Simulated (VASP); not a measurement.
# NaI (P1) in VASP: notebook, part 2 of 2

VASP 6.6.1. The steps go on from the part before.

### 4 Single point, PBE

File INCAR:

```
PREC     = Accurate       # precision mode
ENCUT    = 520            # plane-wave cutoff, eV
EDIFF    = 1E-7           # SCF threshold, eV
ISMEAR   = -1             # smearing method
SIGMA    = 0.05           # smearing width, eV
LREAL    = Auto         
LASPH    = True           # aspherical terms in the spheres
NELM     = 60             # most SCF steps
ALGO     = Normal         # electronic algorithm
ISIF     = 2              # what is computed and relaxed
LWAVE    = False          # write WAVECAR
LCHARG   = False          # write CHGCAR
GGA      = PE             # functional
NBANDS   = 70             # bands
```

File KPOINTS:

```
Automatic mesh
0
Gamma
  1 1 1
```

File POSCAR:

```
NaI
1.0
    0.0000000000      6.5016870000      6.5016870000
    6.5016870000      0.0000000000      6.5016870000
    6.5016870000      6.5016870000      0.0000000000
Na I
8 8
Direct
   -0.3196170471      0.2640314737      0.1782691169
    0.0121660732     -0.3029213803      0.4140617658
   -0.0828246577      0.6860527122     -0.0306382021
   -0.0376286954      0.2580945530      0.6073116100
    0.3098042093      0.0226941100      0.1864516086
    0.4205677696     -0.0164265059      0.7154450837
    0.4748459900      0.5395522731     -0.1547136920
    0.5737741605      0.4664020277      0.3904986506
    0.1998481317      0.3833697316      0.1751007085
    0.2666384894      0.3725802242      0.5415825154
    0.1332654125      1.0021475965      0.0355676919
    0.2346852440      0.8558317249      0.6131716276
    0.8377133504      0.1060417089      0.4478453054
    0.7132687255      0.1195920382      0.9332270225
    0.7443529656      0.6448557121      0.4406625542
    0.7124920040      0.6675344414      0.8903381538
```

Potentials or basis: VASP PAW PBE potentials, release 64 (Na_pv, I).

Started as:

```console
cat potpaw_PBE.64/Na_pv/POTCAR potpaw_PBE.64/I/POTCAR > POTCAR
mpirun -np 1 vasp_gam > vasp.out
```

OUTCAR:

```text
PREC = Accurate
   ENCUT = 520
   EDIFF = 1E-7
   ISMEAR = -1
   LREAL = Auto
   LASPH = True
   NELM = 60
   ISIF = 2
   GGA = PE

 ion  position               nearest neighbor table
   1  0.680  0.264  0.178-  13 2.87  14 2.97
   2  0.012  0.697  0.414-  15 2.61  10 2.83
   3  0.917  0.686  0.969-  16 2.43
   4  0.962  0.258  0.607-  14 2.84  15 3.08  10 3.15
   5  0.310  0.023  0.186-  11 2.72   9 2.90
   6  0.421  0.984  0.715-  11 2.82  10 2.97  12 3.15  16 3.17
   7  0.475  0.540  0.845-   9 3.04  12 3.16
   8  0.574  0.466  0.390-  10 2.82  13 2.94  15 3.07
   9  0.200  0.383  0.175-   5 2.90   7 3.04
  10  0.267  0.373  0.542-   8 2.82   2 2.83   6 2.97   4 3.15
  11  0.133  0.002  0.036-   5 2.72   6 2.82
  12  0.235  0.856  0.613-   6 3.15   7 3.16
  13  0.838  0.106  0.448-   1 2.87   8 2.94
  14  0.713  0.120  0.933-   4 2.84   1 2.97
  15  0.744  0.645  0.441-   2 2.61   8 3.07   4 3.08
  16  0.712  0.668  0.890-   3 2.43   6 3.17

  LATTYP: Found a face centered cubic cell.
 ALAT       =    13.0033740000
[... 189 lines left out ...]
 fundamental gap:      2.6312591373
 Fermi energy:         2.6998931678

 k-point     1 :       0.0000    0.0000    0.0000
  band No.  band energies     occupation
      1     -22.4209      2.00000
      2     -22.3587      2.00000
      3     -22.3407      2.00000
      4     -22.2180      2.00000
      5     -22.1974      2.00000
      6     -22.1762      2.00000
[... 60 lines left out ...]
     67       7.1286      0.00000
     68       7.3030      0.00000
 [bands above 68 left out]

------------------------ aborting loop because EDIFF is reached ----------------------------------------

  FORCE on cell =-STRESS in cart. coord.  units (eV):
  Direction    XX          YY          ZZ          XY          YZ          ZX
  --------------------------------------------------------------------------------------
  -------------------------------------------------------------------------------------
  Total       13.8279823     17.3854693     13.1756803      3.9069744      5.4798159      1.9319363
  in kB       40.3052135     50.6744250     38.4039116     11.3878825     15.9723340      5.6311257
  external PRESSURE =      43.1278501 kB  Pullay stress =       0.0000000 kB

 VOLUME and BASIS-vectors are now :
 -----------------------------------------------------------------------------
  energy-cutoff  :      520.00
  volume of cell :      549.68
      direct lattice vectors                 reciprocal lattice vectors
     0.000000000  6.501687000  6.501687000    -0.076903118  0.076903118  0.076903118
     6.501687000  0.000000000  6.501687000     0.076903118 -0.076903118  0.076903118
     6.501687000  6.501687000  0.000000000     0.076903118  0.076903118 -0.076903118

 POSITION                                       TOTAL-FORCE (eV/Angst)
 -----------------------------------------------------------------------------------
      2.87570      5.58269      6.14029        -0.612465     -0.284361     -0.142780
      7.22429      2.77120      4.61129         0.332079      0.265407      1.342332
     10.76299     12.26567     10.42369         0.802208      2.328915      2.070248
      5.62660     10.20559      7.93509        -0.441579     -0.011153      0.243321
      1.35980      3.22650      2.16180         0.304561      0.648983      0.357305
     11.04649      7.38600      9.12929        -0.435411      0.051489      0.360868
[... 8 lines left out ...]
      7.05770      7.70460      9.03220         0.022940     -0.963064     -1.038467
     10.12880     10.42110      8.97250        -0.608746     -1.927303     -2.204933
 -----------------------------------------------------------------------------------
    total drift:                               -0.002302      0.005287     -0.000712

  FREE ENERGIE OF THE ION-ELECTRON SYSTEM (eV)
  ---------------------------------------------------
  free  energy   TOTEN  =       -37.4482994937 eV

  energy  without entropy=      -37.4482994937  energy(sigma->0) =      -37.44829949
```

stdout:

```text
POSCAR found type information on POSCAR NaI
 POSCAR found :  2 types and      16 ions
 scaLAPACK will be used
 LDA part: xc-table for (Slater+PW92), standard interpolation
 POSCAR, INCAR and KPOINTS ok, starting setup
 FFT: planning ... GRIDC
 FFT: planning ... GRID_SOFT
 FFT: planning ... GRID
 WAVECAR not read
 entering main loop
```

Wall time 3.4 min (1 thread of Intel Xeon 8259CL, shared host); peak memory 0.63 GiB.

What came out:

```yaml
Free_energy: -37.4483 eV
Pressure: 4.3 GPa
Largest_force: 3.218 eV/Å
```

Forces in eV/Å, atoms in the order of the input:
```
Na  -0.612 -0.284 -0.143
Na   0.332  0.265  1.342
Na   0.802  2.329  2.070
Na  -0.442 -0.011  0.243
Na   0.305  0.649  0.357
Na  -0.435  0.051  0.361
Na  -0.125 -0.118 -0.095
Na   0.607  0.259  0.519
I   -0.041 -0.565  0.281
I    0.060  0.545  0.080
I   -0.284 -0.364 -0.744
I   -0.175  0.157 -0.325
I    0.278  0.177 -0.169
I    0.316 -0.199 -0.533
I    0.023 -0.963 -1.038
I   -0.609 -1.927 -2.205
```

Stress tensor (GPa, compression positive):
```
4.03 1.14 0.56
1.14 5.07 1.60
0.56 1.60 3.84
```

Levels at points of the mesh, in eV from the Fermi level:
```csv
k point,band 52,band 53,band 54,band 55,band 56,band 57,band 58,band 59,band 60,band 61
"(0.00, 0.00, 0.00)",-1.93,-1.76,-1.49,-1.39,-1.28,1.36,2.75,2.80,3.15,3.45
```

Caveat: the k points lie up to 0.84 Å⁻¹ apart, too coarse for converged energies, forces and pressures; the atoms stand as in a frame of molecular dynamics; spin-orbit coupling is left out, which moves the levels of the heavy elements; forces of over 1 eV/Å act on the atoms, so gaps and moduli don't describe the material at rest.

### 5 Single point, PBE

File INCAR:

```
SYSTEM = NaI
  PREC = Accurate
  ENCUT = 520
  EDIFF = 1E-6
  ISMEAR = -1
  SIGMA = 0.05
  LREAL = Auto
  LASPH = .TRUE.
  NELM = 80
  ALGO = Normal
  ISIF = 2
  LWAVE = .FALSE.
  LCHARG = .FALSE.
  GGA = PE
  NBANDS = 70
```

File KPOINTS:

```
regular mesh
0
G
  1 1 1
  0 0 0
```

File POSCAR:

```
NaI
1.0
    0.0000000000      6.5016870000      6.5016870000
    6.5016870000      0.0000000000      6.5016870000
    6.5016870000      6.5016870000      0.0000000000
Na I
8 8
Direct
   -0.3315293400      0.2158824317      0.2296788510
    0.0742653407     -0.3027598837      0.3973199571
   -0.1011199093      0.7656243680     -0.0852009640
   -0.1192844257      0.3946437286      0.7460140730
    0.2844261805      0.0907687497      0.2017091872
    0.5656455009     -0.0698972436      0.5772271104
    0.4488142847      0.4592884893     -0.1020427468
    0.5397291503      0.4714699431      0.4784373656
    0.1251982755      0.4624492074      0.1806608039
    0.3258538899      0.3198093049      0.5141588637
    0.1220606283      1.0194431076     -0.0376517664
    0.2978073229      0.7776520155      0.6543455568
    0.8811097797      0.0908687238      0.4418391719
    0.6716718292      0.1084795377      0.9812684000
    0.7271112867      0.6813385511      0.4295885053
    0.6896517781      0.6724408603      0.8885693821
```

Started as:

```console
cat potpaw_PBE.64/Na_pv/POTCAR potpaw_PBE.64/I/POTCAR > POTCAR
mpirun -np 1 vasp_gam > vasp.out
```

Wall time 3.9 min (1 thread of Intel Xeon 8259CL, shared host); peak memory 0.63 GiB.

It converged, with:

* Free energy: -36.6334 eV
* Pressure: 4.6 GPa
* Largest force: 1.937 eV/Å

Forces in eV/Å, atoms in the order of the input:
```
Na  -0.262 -0.129  0.498
Na  -0.080 -0.495  0.333
Na   0.186  1.153  1.269
Na  -0.894  0.414 -0.088
Na  -0.130 -0.119 -0.340
Na   1.414  0.139 -0.042
Na   0.388 -0.235  0.343
Na   0.113  0.340  0.504
I   -0.476 -0.196 -0.044
I    0.082 -0.168 -0.181
I    0.508  0.526  0.011
I    0.273 -1.517 -1.173
I    0.172  0.412 -0.154
I   -0.108 -0.375 -0.358
I   -1.245  0.652  0.763
I    0.058 -0.402 -1.341
```

Stress tensor (GPa, compression positive):
```
 5.40 -0.13 -0.40
-0.13  3.82  0.97
-0.40  0.97  4.58
```

Levels at points of the mesh, in eV from the Fermi level:
```
           k point  band 52  band 53  band 54  band 55  band 56  band 57  band 58  band 59  band 60  band 61
(0.00, 0.00, 0.00)    -1.90    -1.78    -1.52    -1.40    -0.91     0.91     2.37     2.48     2.75     2.98
```

Caveat: the k points lie up to 0.84 Å⁻¹ apart, too coarse for converged energies, forces and pressures; the atoms stand as in a frame of molecular dynamics; spin-orbit coupling is left out, which moves the levels of the heavy elements; forces of over 1 eV/Å act on the atoms, so gaps and moduli don't describe the material at rest.

### 6 Molecular dynamics, PBE

File INCAR:

```
SYSTEM = NaI
PREC     = Accurate       ! precision mode
ENCUT    = 520            ! plane-wave cutoff, eV
EDIFF    = 1E-5           ! SCF threshold, eV
ISMEAR   = -1             ! smearing method
SIGMA    = 0.05           ! smearing width, eV
LREAL    = Auto         
LASPH    = .True.         ! aspherical terms in the spheres
NELM     = 60             ! most SCF steps
ALGO     = Normal         ! electronic algorithm
ISIF     = 2              ! what is computed and relaxed
LWAVE    = .False.        ! write WAVECAR
LCHARG   = .False.        ! write CHGCAR
GGA      = PE             ! functional
NBANDS   = 70             ! bands
IBRION   = 0              ! ionic algorithm
NSW      = 40             ! ionic steps
POTIM    = 2.0            ! step
TEBEG    = 1560.0       
TEEND    = 1560.0       
ISYM     = 0            
NELMIN   = 4            
RANDOM_SEED= 191640 0 0   
MDALGO   = 2            
SMASS    = 0
```

File KPOINTS:

```
regular mesh
0
Gamma
  1 1 1
  0 0 0
```

File POSCAR:

```
NaI
1.0
    0.0000000000      6.5016870000      6.5016870000
    6.5016870000      0.0000000000      6.5016870000
    6.5016870000      6.5016870000      0.0000000000
Na I
8 8
Direct
   -0.1578520400      0.1212567000      0.0630338100
   -0.0345040000     -0.2101288000      0.5961987900
    0.0261513600      0.5479884800     -0.0360584300
   -0.0781869400      0.4153303300      0.5699497900
    0.5169706200     -0.0021907100      0.0572396300
    0.3559095600      0.0618006100      0.6460838600
    0.4601466100      0.4579556900     -0.1592193300
    0.5510317200      0.5341537700      0.3828784800
    0.2313886600      0.3318708100      0.2281322400
    0.2199186700      0.4248249600      0.6950585700
    0.1930087400      0.9498421300      0.0587162200
    0.2325427700      0.8241204500      0.6464961400
    0.7163427200      0.1501413700      0.3968569600
    0.8243891600      0.1114817300      0.7709977500
    0.7282715600      0.7664631300      0.3814813100
    0.6441092800      0.5916423500      0.9335702800
```

Potentials or basis: VASP PAW PBE potentials, release 64 (Na_pv, I).

Started as:

```console
cat potpaw_PBE.64/Na_pv/POTCAR potpaw_PBE.64/I/POTCAR > POTCAR
mpirun -np 1 vasp_gam > vasp.out
```

It took 49 min on 1 thread of Intel Xeon 8259CL, shared host; peak memory 0.81 GiB.

The path:
```tsv
step	potential energy change (eV)	largest force (eV/Å)	pressure (GPa)	volume (Å³)	temperature (K)
1	0.0000	1.7301	3.61	549.68	1562
2	-0.0094	1.6581	3.60	549.68	1566
3	-0.0158	1.5752	3.58	549.68	1569
4	-0.0171	1.4856	3.57	549.68	1569
5	-0.0134	1.6297	3.56	549.68	1566
6	-0.0051	1.7744	3.56	549.68	1561
7	0.0066	1.9162	3.56	549.68	1555
8	0.0204	2.0475	3.56	549.68	1547
9	0.0343	2.1674	3.55	549.68	1539
10	0.0464	2.2667	3.54	549.68	1533
11	0.0548	2.3409	3.53	549.68	1530
12	0.0577	2.3855	3.54	549.68	1530
13	0.0540	2.3989	3.52	549.68	1534
14	0.0432	2.3813	3.51	549.68	1542
15	0.0256	2.3336	3.49	549.68	1554
16	0.0024	2.2643	3.47	549.68	1570
17	-0.0250	2.1803	3.44	549.68	1587
18	-0.0548	2.0971	3.42	549.68	1605
19	-0.0850	2.0196	3.40	549.68	1622
20	-0.1139	1.9611	3.38	549.68	1636
21	-0.1402	1.9249	3.36	549.68	1647
22	-0.1631	1.9150	3.37	549.68	1655
23	-0.1823	1.9202	3.32	549.68	1657
24	-0.1978	1.9404	3.36	549.68	1656
25	-0.2106	1.9597	3.33	549.68	1650
26	-0.2213	1.9723	3.35	549.68	1641
27	-0.2310	1.9675	3.35	549.68	1630
28	-0.2405	1.9439	3.36	549.68	1616
29	-0.2502	1.8992	3.37	549.68	1602
30	-0.2606	1.8325	3.38	549.68	1587
31	-0.2717	1.7420	3.39	549.68	1572
32	-0.2831	1.6359	3.41	549.68	1557
33	-0.2942	1.5700	3.42	549.68	1542
34	-0.3045	1.5943	3.44	549.68	1527
35	-0.3130	1.6037	3.46	549.68	1512
36	-0.3189	1.5991	3.47	549.68	1497
37	-0.3213	1.5792	3.50	549.68	1482
38	-0.3193	1.5483	3.53	549.68	1467
39	-0.3124	1.5075	3.55	549.68	1451
40	-0.3003	1.4561	3.59	549.68	1436
```

Caveat: the k points lie up to 0.84 Å⁻¹ apart, too coarse for converged energies, forces and pressures; spin-orbit coupling is left out, which moves the levels of the heavy elements.

### 7 The runs side by side

```csv
task,cell,pressure (GPa),largest force (eV/Å)
single point,"as given, atomic positions A",3.6,1.73
single point,"as given, atomic positions B",4.1,1.67
single point,"as given, atomic positions C",4.3,3.22
single point,"as given, atomic positions D",4.6,1.94
molecular dynamics,"as given, atomic positions A",-,-
```

Alike in all rows: level PBE; potentials or basis VASP PAW PBE potentials, release 64 (Na_pv, I); no spin polarisation; k mesh 1 × 1 × 1; cutoff (eV) 520; smearing fermi-dirac 0.05 eV.

Caveats: all runs use coarse meshes; spin-orbit coupling is left out, which moves the levels of the heavy elements; forces of over 1 eV/Å act on the atoms, so gaps and moduli don't describe the material at rest (at least some runs); the atoms stand as in a frame of molecular dynamics (at least some runs).

Absolute energies hang on the potentials; compare differences alone.
